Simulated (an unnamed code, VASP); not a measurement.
## C21O in VASP and in the unnamed code

```
CELL_PARAMETERS angstrom
5.03042 0.00000 0.00000
0.00000 3.55705 0.00000
0.00000 0.00000 23.82514
ATOMIC_POSITIONS crystal
C 0.25000 0.00000 0.16789
C 0.75000 0.00000 0.16789
C 0.00000 0.25000 0.16789
C 0.50000 0.25000 0.16789
C 0.00000 0.50000 0.22067
C 0.50000 0.50000 0.22067
C 0.25000 0.75000 0.22067
C 0.75000 0.75000 0.22067
C 0.25000 0.00238 0.27332
C 0.75000 0.00238 0.27332
C 0.00000 0.24762 0.27332
C 0.50000 0.24762 0.27332
C 0.00000 0.50947 0.32757
C 0.50000 0.50947 0.32757
C 0.25000 0.74053 0.32757
C 0.75000 0.74053 0.32757
C 0.25000 0.02867 0.37251
C 0.75000 0.02867 0.37251
C 0.00000 0.22133 0.37251
C 0.50000 0.22133 0.37251
C 0.25000 0.52867 0.55509
O 0.25000 0.52867 0.50682
```

Alike in both runs: task single point; functional PBE; dispersion D3(BJ); k mesh 5 × 8 × 1; occupations gaussian, width 0.05 eV; no spin polarisation.

```csv
,VASP,unnamed code
version,VASP 6.6.1,unnamed code
potentials or method,"VASP PAW PBE potentials, release 64 (C, O)","scalar-relativistic, plane waves, PAW"
plane-wave cutoff (eV),520,420
valence electrons in the cell,90,90
```

|  | VASP | unnamed code | unnamed code less VASP |
| --- | --- | --- | --- |
| gap on the k mesh at the Fermi level (eV) | none | none | - |
| rms of the force components (eV/Å) | 1.138 | 1.166 | +0.0282 |
| work function, face that differs most (eV) | 5.66 | 5.70 | +0.041 |

A gap of «none» marks a metal or a gap that the smearing closes. The unnamed code's warnings: xc potential rough in thin density.

Noted on VASP's run: the standard files for N, O and F lose accuracy on very short bonds.

Cost of the runs:

- unnamed code: 36 s of wall time on 2 threads of an Arm Neoverse V2, started by `dft run input.yaml --threads 2 --pin off --max-ram 6144MiB --backend cpu --events-out ev --progress --plain --runs-dir out`.

Each run was timed once on a host shared with other jobs, which can slow it. A time includes anything else that the run computed. The unnamed code was a development build.
